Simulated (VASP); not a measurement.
Here is a VASP 6.6.1 calculation.

The input POSCAR:

```
Au
1.0
    1.4306453809     -2.5909501575      0.0000000000
    1.4306453809      2.5909501575      0.0000000000
    0.0000000000      0.0000000000      4.7617993547
Au
2
Direct
    0.6653279700      0.3346720300      0.2500000000
    0.3346720300      0.6653279700      0.7500000000
```

File INCAR.step1:

```
SYSTEM = Au
PREC = Accurate
ENCUT = 520
ISMEAR = 0
SIGMA = 0.15
LREAL = .FALSE.
LASPH = .TRUE.
NELM = 80
NBANDS = 18
GGA = PE
ALGO = Normal
EDIFF = 1E-4
LWAVE = .TRUE.
LCHARG = .FALSE.
```

The input INCAR.step2:

```
SYSTEM = Au
PREC = Accurate
ENCUT = 520
EDIFF = 1E-7
ISMEAR = 0
SIGMA = 0.15
LREAL = .FALSE.
LASPH = .TRUE.
NELM = 80
ALGO = Normal
ISIF = 2
LWAVE = .FALSE.
LCHARG = .FALSE.
METAGGA = R2SCAN
LMIXTAU = .TRUE.
NBANDS = 18
ISTART = 1
```

File KPOINTS:

```
Automatic mesh
0
G
  22 22 12
  0 0 0
```

Potentials or basis: VASP PAW PBE potentials, release 64 (Au).

Launch:

```bash
$ cat potpaw_PBE.64/Au/POTCAR > POTCAR
$ cp INCAR.step1 INCAR
$ mpirun -np 1 vasp_std > vasp.out
$ cp INCAR.step2 INCAR
$ mpirun -np 1 vasp_std > vasp.out
```

Q: Estimate the largest force.

A: 0.027 eV/Å.

Q: What does it give for the band gap on the k mesh?

A: Zero (bands 11 and 12 overlap by 7.01 eV).

Q: Predict the pressure.

A: -0.3 GPa.

Forces on the atoms (eV/Å):
```
Au   0.000  0.027  0.000
Au   0.000 -0.027  0.000
```

Caveat: the PAW data sets were made with another functional, which shifts forces and pressure a little; spin-orbit coupling is left out, which moves the levels of the heavy elements.

The r2SCAN single point behind this (2 atoms in its input) took 8.7 min of wall time on one MPI rank of Intel Xeon 6975P-C (Granite Rapids). The host was shared with other jobs, which can slow a run.
